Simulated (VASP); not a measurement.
# Ge3PdRu (P4/mmm) in VASP: notebook

The runs below take Ge3PdRu through relaxation of cell and atoms, single point, with PBE.

All numbers are computed with VASP 6.6.1; they aren't measurements. Logs are shortened: lines on timing, memory, paths and dates and some standing lists are left out, and cuts for length are marked.

### 1 The cell of the first run

It takes space group P4/mmm (No. 123, tetragonal). Conventional cell: a = 4.408 Å, b = 4.408 Å, c = 5.353 Å, α = 90.00°, β = 90.00°, γ = 90.00°. Within 3.5 Å of Ge (site symmetry 4/mmm) lie 2 Ru at 2.68 Å and 8 Ge at 3.47 Å. Within 2.9 Å of Ge (site symmetry mmm) lie 2 Ru at 2.20 Å and 2 Pd at 2.20 Å. Ru (site symmetry 4/mmm) has 6 Ge at 2.20 to 2.68 Å within 2.9 Å. Within 2.9 Å of Pd (site symmetry 4/mmm) lie 4 Ge at 2.20 Å.

The cell was generated, and may not be a known phase.

### 2 Relaxation of cell and atoms, PBE

Contents of INCAR:

```
SYSTEM = Ge3PdRu
ALGO = Normal
EDIFF = 1E-6
EDIFFG = -0.04
ENCUT = 600
GGA = PE
IBRION = 2
ISIF = 3
ISMEAR = 0
LASPH = .TRUE.
LCHARG = .FALSE.
LREAL = .FALSE.
LWAVE = .FALSE.
NELM = 100
NSW = 90
PREC = Accurate
SIGMA = 0.1
```

Contents of KPOINTS:

```
k-points
0
G
  4 4 4
  0 0 0
```

Contents of POSCAR:

```
Ge3PdRu
1.0
    4.4080998900      0.0000000000      0.0000000000
    0.0000000000      4.4080998900      0.0000000000
    0.0000000000      0.0000000000      5.3530291900
Ge Ru Pd
3 1 1
Direct
    0.0000000000      0.0000000000      0.5000000000
    0.0000000000      0.5000000000      0.0000000000
    0.5000000000      0.0000000000      0.0000000000
    0.0000000000      0.0000000000      0.0000000000
    0.5000000000      0.5000000000      0.0000000000
```

Potentials or basis: VASP PAW PBE potentials, release 64 (Ge_d, Ru_pv, Pd).

Run with:

```sh
> cat potpaw_PBE.64/Ge_d/POTCAR potpaw_PBE.64/Ru_pv/POTCAR potpaw_PBE.64/Pd/POTCAR > POTCAR
> mpirun -np 1 vasp_std > vasp.out
```

OUTCAR:

```text
SYSTEM = Ge3PdRu
   EDIFF = 1E-6
   EDIFFG = -0.04
   ENCUT = 600
   GGA = PE
   IBRION = 2
   ISIF = 3
   ISMEAR = 0
   LASPH = .TRUE.
   LREAL = .FALSE.
   NELM = 100
   NSW = 90
   PREC = Accurate

 ion  position               nearest neighbor table
   1  0.000  0.000  0.500-   4 2.68   4 2.68
   2  0.000  0.500  0.000-   4 2.20   5 2.20   4 2.20   5 2.20
   3  0.500  0.000  0.000-   4 2.20   5 2.20   5 2.20   4 2.20
   4  0.000  0.000  0.000-   2 2.20   3 2.20   2 2.20   3 2.20   1 2.68   1 2.68   5 3.12   5 3.12
                             5 3.12   5 3.12
   5  0.500  0.500  0.000-   2 2.20   3 2.20   3 2.20   2 2.20   4 3.12   4 3.12   4 3.12   4 3.12

  LATTYP: Found a simple tetragonal cell.
 ALAT       =     4.4080998900
 C/A-ratio  =     1.2143620434

  Lattice vectors:

 A1 = (   4.4080998900,   0.0000000000,   0.0000000000)
 A2 = (   0.0000000000,   4.4080998900,   0.0000000000)
 A3 = (   0.0000000000,   0.0000000000,   5.3530291900)

Analysis of symmetry for initial positions (statically):
=====================================================================
 Subroutine PRICEL returns:
 Original cell was already a primitive cell.

 Routine SETGRP: Setting up the symmetry group for a
 simple tetragonal supercell.

 Subroutine GETGRP returns: Found 16 space group operations
 (whereof 16 operations were pure point group operations)
 out of a pool of 16 trial point group operations.

The static configuration has the point symmetry D_4h.

Analysis of symmetry for dynamics (positions and initial velocities):
=====================================================================
 Subroutine PRICEL returns:
 Original cell was already a primitive cell.

 Routine SETGRP: Setting up the symmetry group for a
 simple tetragonal supercell.

 Subroutine GETGRP returns: Found 16 space group operations
 (whereof 16 operations were pure point group operations)
 out of a pool of 16 trial point group operations.

The dynamic configuration has the point symmetry D_4h.

 Subroutine INISYM returns: Found 16 space group operations
 (whereof 16 operations are pure point group operations),
 and found     1 'primitive' translations

----------------------------------------------------------------------------------------

                                     Primitive cell

  volume of cell :     104.0166

  direct lattice vectors                    reciprocal lattice vectors
     4.408099890  0.000000000  0.000000000     0.226855113  0.000000000  0.000000000
     0.000000000  4.408099890  0.000000000     0.000000000  0.226855113  0.000000000
     0.000000000  0.000000000  5.353029190     0.000000000  0.000000000  0.186810115

  length of vectors
     4.408099890  4.408099890  5.353029190     0.226855113  0.226855113  0.186810115

  position of ions in fractional coordinates (direct lattice)
     0.000000000  0.000000000  0.500000000
     0.000000000  0.500000000  0.000000000
     0.500000000  0.000000000  0.000000000
     0.000000000  0.000000000  0.000000000
     0.500000000  0.500000000  0.000000000

  ion indices of the primitive-cell ions
   primitive index   ion index
                 1           1
                 2           2
                 3           3
                 4           4
                 5           5

----------------------------------------------------------------------------------------

 KPOINTS: k-points

Automatic generation of k-mesh.
 Grid dimensions read from file:
 generate k-points for:    4    4    4

 Generating k-lattice:

  Cartesian coordinates                     Fractional coordinates (reciprocal lattice)
     0.056713778  0.000000000  0.000000000     0.250000000  0.000000000  0.000000000
     0.000000000  0.056713778  0.000000000     0.000000000  0.250000000  0.000000000
     0.000000000  0.000000000  0.046702529     0.000000000  0.000000000  0.250000000

  Length of vectors
     0.056713778  0.056713778  0.046702529

  Shift w.r.t. Gamma in fractional coordinates (k-lattice)
     0.000000000  0.000000000  0.000000000

 Subroutine IBZKPT returns following result:
 ===========================================

 Found     18 irreducible k-points:

 Following reciprocal coordinates:
            Coordinates               Weight
  0.000000  0.000000  0.000000      1.000000
  0.250000  0.000000  0.000000      4.000000
  0.500000  0.000000  0.000000      2.000000
  0.250000  0.250000  0.000000      4.000000
  0.500000  0.250000  0.000000      4.000000
  0.500000  0.500000  0.000000      1.000000
[... 10 lines left out ...]
  0.500000  0.250000  0.500000      4.000000
  0.500000  0.500000  0.500000      1.000000
   k-points           NKPTS =     18   k-points in BZ     NKDIM =     18   number of bands    NBANDS=     39
   number of dos      NEDOS =    301   number of ions     NIONS =      5
   total plane-waves  NPLWV =  62208
   dimension x,y,z NGX =    36 NGY =   36 NGZ =   48
   dimension x,y,z NGXF=    72 NGYF=   72 NGZF=   96
   ions per type =               3   1   1
   NGX,Y,Z   is equivalent  to a cutoff of  13.58, 13.58, 14.91 a.u.
   NGXF,Y,Z  is equivalent  to a cutoff of  27.15, 27.15, 29.81 a.u.
 SYSTEM =  Ge3PdRu
   PREC   = accura    normal or accurate (medium, high low for compatibility)
   ISTART =      0    job   : 0-new  1-cont  2-samecut
   ICHARG =      2    charge: 1-file 2-atom 10-const
   ISPIN  =      1    spin polarized calculation?
   LNONCOLLINEAR =      F non collinear calculations
   LSORBIT =      F    spin-orbit coupling
   LASPH  =      T    aspherical Exc in radial PAW
   ENCUT  =  600.0 eV  44.10 Ry    6.64 a.u.   8.80  8.80 10.69*2*pi/ulx,y,z
   NELM   =    100;   NELMIN=  2; NELMDL= -5     # of ELM steps
   EDIFF  = 0.1E-05   stopping-criterion for ELM
   LREAL  =      F    real-space projection
   EDIFFG = -.4E-01   stopping-criterion for IOM
   NSW    =     90    number of steps for IOM
   IBRION =      2    ionic relax: 0-MD 1-quasi-New 2-CG
   NFREE  =      1    steps in history (QN), initial steepest desc. (CG)
   ISIF   =      3    stress and relaxation
   ISYM   =      2    0-nonsym 1-usesym 2-fastsym
   POTIM  = 0.5000    time-step for ionic-motion
   TEBEG  =    0.0;   TEEND  =   0.0 temperature during run
   PSTRESS=    0.0 pullay stress
   NELECT =      66.0000    total number of electrons
   NUPDOWN=      -1.0000    fix difference up-down
   EMIN   =  10.00;   EMAX   =-10.00  energy-range for DOS
   EFERMI =   0.00;   METHOD = LEGACY
   ISMEAR =     0;   SIGMA  =   0.10  broadening in eV -4-tet -1-fermi 0-gaus
   EFERMI_NEDOS =   21; number of points for ismear=-14 and -15
   IALGO  =     38    algorithm
   IMIX   =      4    mixing-type and parameters
     AMIX     =   0.40;   BMIX     =  1.00
     AMIX_MAG =   1.60;   BMIX_MAG =  1.00
  volume/ion in A,a.u.               =      20.80       140.39
  Fermi-wavevector in a.u.,A,eV,Ry     =   1.406766  2.658403 26.925817  1.978992
  Thomas-Fermi vector in A             =   2.529094
   LORBIT       =      0    0 simple, 1 ext, 2 COOP (PROOUT), +10 PAW based schemes
   GGA     = PE    functional components
   LHFCALC =     F    Hartree Fock is set to
   AEXX    =    0.0000 exact exchange contribution
   IVDW    =     0    specifies the selected vdW correction
   LEPSILON=     F    determine dielectric tensor
   LRPA    =     F    only Hartree local field effects (RPA)
 conjugate gradient relaxation of ions
 non-spin polarized calculation
 Gauss-broadening in eV      SIGMA  =   0.10
  energy-cutoff  :      600.00
  volume of cell :      104.02
 maximum number of plane-waves:      3504
 NGX is ok and might be reduce to    36

--------------------------------------- Ionic step        1  -------------------------------------------

 number of electron      66.0000026 magnetization

 Free energy of the ion-electron system (eV)
  ---------------------------------------------------
  ext. energy  EPLUGINS =         0.00000000
  ---------------------------------------------------
  free energy    TOTEN  =       -22.86685896 eV

  energy without entropy =      -22.83937982  energy(sigma->0) =      -22.85311939

 E-fermi :   6.3332     XC(G=0): -10.3977

 val. band max:        6.3118643849   @ k =   0.5000   0.0000   0.0000
 cond. band min:       6.3420514821   @ k =   0.5000   0.2500   0.2500
 fundamental gap:      0.0301870972
 Fermi energy:         6.3331655351

 k-point     1 :       0.0000    0.0000    0.0000
  band No.  band energies     occupation
      1     -36.7491      2.00000
      2     -36.7491      2.00000
      3     -36.1811      2.00000
      4     -19.2681      2.00000
      5     -19.2444      2.00000
      6     -19.1829      2.00000
[... 855 lines left out ...]
  FREE ENERGIE OF THE ION-ELECTRON SYSTEM (eV)
  ---------------------------------------------------
  free  energy   TOTEN  =       -26.2129093352 eV

  energy  without entropy=      -26.1907109070  energy(sigma->0) =      -26.20181012

 E-fermi :   4.2752     XC(G=0):  -9.3701

 val. band max:        4.2265241053   @ k =   0.2500   0.0000   0.2500
 cond. band min:       4.2757614805   @ k =   0.5000   0.0000   0.0000
 fundamental gap:      0.0492373752
 Fermi energy:         4.2752427156

 k-point     1 :       0.0000    0.0000    0.0000
  band No.  band energies     occupation
      1     -38.3771      2.00000
      2     -38.3081      2.00000
      3     -38.3081      2.00000
      4     -21.1316      2.00000
      5     -21.1298      2.00000
      6     -20.9572      2.00000
[... 745 lines left out ...]
     38       7.7975      0.00000
     39      10.7782      0.00000

[... ionic steps 4 to 7 ...]

--------------------------------------- Ionic step        8  -------------------------------------------

 number of electron      66.0000068 magnetization

------------------------ aborting loop because EDIFF is reached ----------------------------------------

  FORCE on cell =-STRESS in cart. coord.  units (eV):
  Direction    XX          YY          ZZ          XY          YZ          ZX
  --------------------------------------------------------------------------------------
  -------------------------------------------------------------------------------------
  Total       -0.8527947     -0.8527947     -0.0683377      0.0000000      0.0000000      0.0000000
  in kB      -11.5298685    -11.5298685     -0.9239328      0.0000000      0.0000000      0.0000000
  external PRESSURE =      -7.9945566 kB  Pullay stress =       0.0000000 kB
[... 63 lines left out ...]
  energy  without entropy=      -26.6951424483  energy(sigma->0) =      -26.70634247

--------------------------------------- Ionic step       10  -------------------------------------------

 number of electron      66.0000049 magnetization

 Free energy of the ion-electron system (eV)
  ---------------------------------------------------
  ext. energy  EPLUGINS =         0.00000000
  ---------------------------------------------------
  free energy    TOTEN  =       -26.71992000 eV

  energy without entropy =      -26.69763063  energy(sigma->0) =      -26.70877532

 E-fermi :   5.2482     XC(G=0):  -9.9076

 val. band max:        5.2299132300   @ k =   0.2500   0.0000   0.0000
 cond. band min:       5.2652219395   @ k =   0.5000   0.2500   0.0000
 fundamental gap:      0.0353087095
 Fermi energy:         5.2481996432

 k-point     1 :       0.0000    0.0000    0.0000
  band No.  band energies     occupation
      1     -37.8354      2.00000
      2     -37.5942      2.00000
      3     -37.5942      2.00000
      4     -20.1809      2.00000
      5     -20.1777      2.00000
      6     -20.0683      2.00000
[... 777 lines left out ...]
  FREE ENERGIE OF THE ION-ELECTRON SYSTEM (eV)
  ---------------------------------------------------
  free  energy   TOTEN  =       -26.7199199997 eV

  energy  without entropy=      -26.6976306318  energy(sigma->0) =      -26.70877532

 reached required accuracy - stopping structural energy minimisation
```

Wall time 11 min (1 thread of Intel Xeon Platinum 8259CL at 2.50GHz (Skylake/Cascade Lake), shared host); peak memory 0.3 GiB.

What came out:

```
Free energy                           : -26.7199 eV
Relaxed volume                        : 23.48 Å³/atom
Relaxed cell                          : a = 4.961 Å, b = 4.961 Å, c = 4.770 Å, α = 90.00°, β = 90.00°, γ = 90.00°
Space group after relaxing (to 0.1 Å) : P4/mmm (No. 123)
Energy gained by relaxing             : 770.6 meV/atom
Ionic steps                           : 10
Pressure after relaxing               : 0.0 GPa
Band gap on the k mesh                : zero (bands 33 and 34 overlap by 0.30 eV)
```

Step by step:
```csv
step,energy change (eV),largest force (eV/Å),pressure (GPa),volume (Å³)
1,0.0000,0.0000,32.62,104.02
2,-0.1530,0.0000,-12.50,176.27
3,-3.3461,0.0000,-5.39,132.41
4,-3.3676,0.0000,-4.28,130.55
5,-3.3706,0.0000,-3.64,129.51
6,-3.7935,0.0000,-2.14,121.85
7,-3.8492,0.0000,-0.81,118.72
8,-3.8493,0.0000,-0.80,118.50
9,-3.8507,0.0000,0.72,116.55
10,-3.8531,0.0000,0.03,117.41
```

Final structure:
```
Ge Ru Pd
1.0
     4.96122    0.00000    0.00000
     0.00000    4.96122    0.00000
     0.00000    0.00000    4.77016
Ge Ru Pd
3 1 1
Direct
  0.00000 0.00000 0.50000
  0.00000 0.50000 0.00000
  0.50000 0.00000 0.00000
  0.00000 0.00000 0.00000
  0.50000 0.50000 0.00000
```

Levels at points of the mesh, in eV from the Fermi level:
| k point | band 29 | band 30 | band 31 | band 32 | band 33 | band 34 | band 35 | band 36 | band 37 | band 38 |
| --- | --- | --- | --- | --- | --- | --- | --- | --- | --- | --- |
| (0.00, 0.00, 0.00) | -2.69 | -2.23 | -2.23 | -1.47 | -0.16 | 0.46 | 0.46 | 0.59 | 1.03 | 2.03 |
| (0.50, 0.00, 0.00) | -2.85 | -2.39 | -1.24 | -1.23 | 0.02 | 0.04 | 0.28 | 0.79 | 1.29 | 2.32 |
| (0.50, 0.50, 0.00) | -2.26 | -2.26 | -2.16 | -0.94 | -0.60 | -0.14 | -0.14 | 1.84 | 2.26 | 2.26 |
| (0.00, 0.00, 0.50) | -2.65 | -2.65 | -2.43 | -1.46 | -1.15 | -0.20 | 0.79 | 1.39 | 1.40 | 1.84 |
| (0.50, 0.00, 0.50) | -3.30 | -3.00 | -2.36 | -0.13 | 0.04 | 0.53 | 0.57 | 0.92 | 0.99 | 1.95 |
| (0.50, 0.50, 0.50) | -2.58 | -2.58 | -2.22 | -2.08 | -0.38 | 0.53 | 0.53 | 1.35 | 3.95 | 3.95 |

### 3 Single point, PBE

This run uses another cell than the first one, of 23.48 Å³/atom.

Contents of INCAR:

```
SYSTEM = Ge3PdRu
PREC = Accurate
ENCUT = 520
EDIFF = 1E-6
ISMEAR = 0
SIGMA = 0.1
LREAL = .False.
LASPH = .True.
NELM = 80
ALGO = Normal
ISIF = 2
LWAVE = .False.
LCHARG = .True.
GGA = PE
LELF = .True.
LVHAR = .True.
NBANDS = 41
```

Contents of KPOINTS:

```
Automatic mesh
0
Gamma
  8 8 8
  0 0 0
```

Changes to POSCAR since step 2:

```diff
@@ -2,5 +2,5 @@
 1.0
-    4.4080998900      0.0000000000      0.0000000000
-    0.0000000000      4.4080998900      0.0000000000
-    0.0000000000      0.0000000000      5.3530291900
+    4.9729624596      0.0000000000      0.0000000000
+    0.0000000000      4.9729624596      0.0000000000
+    0.0000000000      0.0000000000      4.7466855025
 Ge Ru Pd
```

Potentials or basis: VASP PAW PBE potentials, release 64 (Ge_d, Ru_pv, Pd).

Run with:

```sh
> cat potpaw_PBE.64/Ge_d/POTCAR potpaw_PBE.64/Ru_pv/POTCAR potpaw_PBE.64/Pd/POTCAR > POTCAR
> mpirun -np 1 vasp_std > vasp.out
```

Wall time 6.5 min (1 thread of Intel Xeon Platinum 8259CL at 2.50GHz (Skylake/Cascade Lake), shared host); peak memory 0.46 GiB.

The run converged. Its results:

* Free energy: -26.7433 eV
* Pressure: 0.1 GPa
* Band gap on the k mesh: zero (bands 33 and 34 overlap by 0.39 eV)

Levels at points of the mesh, in eV from the Fermi level:
```csv
k point,band 31,band 32,band 33,band 34,band 35,band 36
"(0.00, 0.00, 0.00)",-2.22,-1.41,-0.15,0.48,0.48,0.62
"(0.50, 0.00, 0.00)",-1.22,-1.21,0.03,0.06,0.33,0.83
"(0.50, 0.50, 0.00)",-2.06,-0.95,-0.57,-0.15,-0.15,1.89
"(0.00, 0.00, 0.50)",-2.32,-1.40,-1.12,-0.19,0.82,1.43
"(0.50, 0.00, 0.50)",-2.25,-0.12,0.09,0.59,0.61,0.97
"(0.50, 0.50, 0.50)",-2.12,-1.97,-0.33,0.54,0.54,1.38
```

### 4 Single point, PBE, collinear spin, ferromagnetic start

This run uses another cell than the first one, of 23.46 Å³/atom.

Contents of INCAR:

```
PREC = Accurate
ENCUT = 520
EDIFF = 1E-7
ISMEAR = 0
SIGMA = 0.1
LREAL = False
LASPH = True
NELM = 150
ALGO = Normal
ISIF = 2
LWAVE = False
LCHARG = False
ISPIN = 2
MAGMOM = 0 0 0 1 1
LORBIT = 11
LMAXMIX = 4
GGA = PE
NBANDS = 45
```

Contents of KPOINTS:

```
Automatic mesh
0
Gamma
  4 4 4
```

Changes to POSCAR since step 3:

```diff
@@ -2,5 +2,5 @@
 1.0
-    4.9729624596      0.0000000000      0.0000000000
-    0.0000000000      4.9729624596      0.0000000000
-    0.0000000000      0.0000000000      4.7466855025
+    4.9580378235      0.0000000000      0.0000000000
+    0.0000000000      4.9580378235      0.0000000000
+    0.0000000000      0.0000000000      4.7718005368
 Ge Ru Pd
```

Run with:

```sh
> cat potpaw_PBE.64/Ge_d/POTCAR potpaw_PBE.64/Ru_pv/POTCAR potpaw_PBE.64/Pd/POTCAR > POTCAR
> mpirun -np 1 vasp_std > vasp.out
```

It took 4.1 min on 1 thread of Intel Xeon Platinum 8259CL at 2.50GHz (Skylake/Cascade Lake), shared host; peak memory 0.36 GiB.

The run converged. Its results:

- Free energy: -26.7254 eV
- Pressure: 0.1 GPa
- Band gap on the k mesh: zero (filled and empty bands overlap)
- Net moment: 0.00 μB per cell
- Valence electrons inside the program's atomic spheres: Ge 12.24, 12.29 (each value once); Ru 12.82; Pd 9.51

Stress tensor (GPa, compression positive):
```
0.18 0.00 0.00
0.00 0.18 0.00
0.00 0.00 0.03
```

Levels at points of the mesh, in eV from the Fermi level:
Spin up:
| k point | band 30 | band 31 | band 32 | band 33 | band 34 | band 35 | band 36 | band 37 |
| --- | --- | --- | --- | --- | --- | --- | --- | --- |
| (0.00, 0.00, 0.00) | -2.23 | -2.23 | -1.47 | -0.16 | 0.46 | 0.46 | 0.60 | 1.03 |
| (0.50, 0.00, 0.00) | -2.40 | -1.24 | -1.23 | 0.02 | 0.05 | 0.28 | 0.79 | 1.29 |
| (0.50, 0.50, 0.00) | -2.27 | -2.16 | -0.94 | -0.60 | -0.14 | -0.14 | 1.83 | 2.26 |
| (0.00, 0.00, 0.50) | -2.65 | -2.43 | -1.46 | -1.15 | -0.20 | 0.80 | 1.39 | 1.39 |
| (0.50, 0.00, 0.50) | -3.00 | -2.37 | -0.13 | 0.04 | 0.53 | 0.57 | 0.93 | 0.99 |
| (0.50, 0.50, 0.50) | -2.58 | -2.23 | -2.09 | -0.38 | 0.53 | 0.53 | 1.35 | 3.95 |
Spin down:
```tsv
k point	band 31	band 32	band 33	band 34	band 35	band 36
(0.00, 0.00, 0.00)	-2.23	-1.47	-0.16	0.46	0.46	0.60
(0.50, 0.00, 0.00)	-1.24	-1.23	0.02	0.05	0.28	0.79
(0.50, 0.50, 0.00)	-2.16	-0.94	-0.60	-0.14	-0.14	1.83
(0.00, 0.00, 0.50)	-2.43	-1.46	-1.15	-0.20	0.80	1.39
(0.50, 0.00, 0.50)	-2.37	-0.13	0.04	0.53	0.57	0.93
(0.50, 0.50, 0.50)	-2.23	-2.09	-0.38	0.53	0.53	1.35
```

### 5 The runs side by side

```tsv
task	spin	cell	k mesh	cutoff (eV)	gap on the mesh (eV)	pressure (GPa)
relaxation of cell and atoms	off	relaxed from a = 4.408, b = 4.408, c = 5.353 Å, 5 atoms	4 × 4 × 4	600	none	0.0
single point	off	a = 4.973, b = 4.973, c = 4.747 Å, 5 atoms	8 × 8 × 8	520	none	0.1
single point	collinear, ferromagnetic start	a = 4.958, b = 4.958, c = 4.772 Å, 5 atoms	4 × 4 × 4	520	none	0.1
```

Alike in all rows: level PBE; potentials or basis VASP PAW PBE potentials, release 64 (Ge_d, Ru_pv, Pd); smearing gaussian 0.1 eV.

Total energies depend on the potentials used, so only differences within one code and one set of settings carry meaning.

The gap in the log of VASP goes by the Fermi energy; the results here count the filled bands.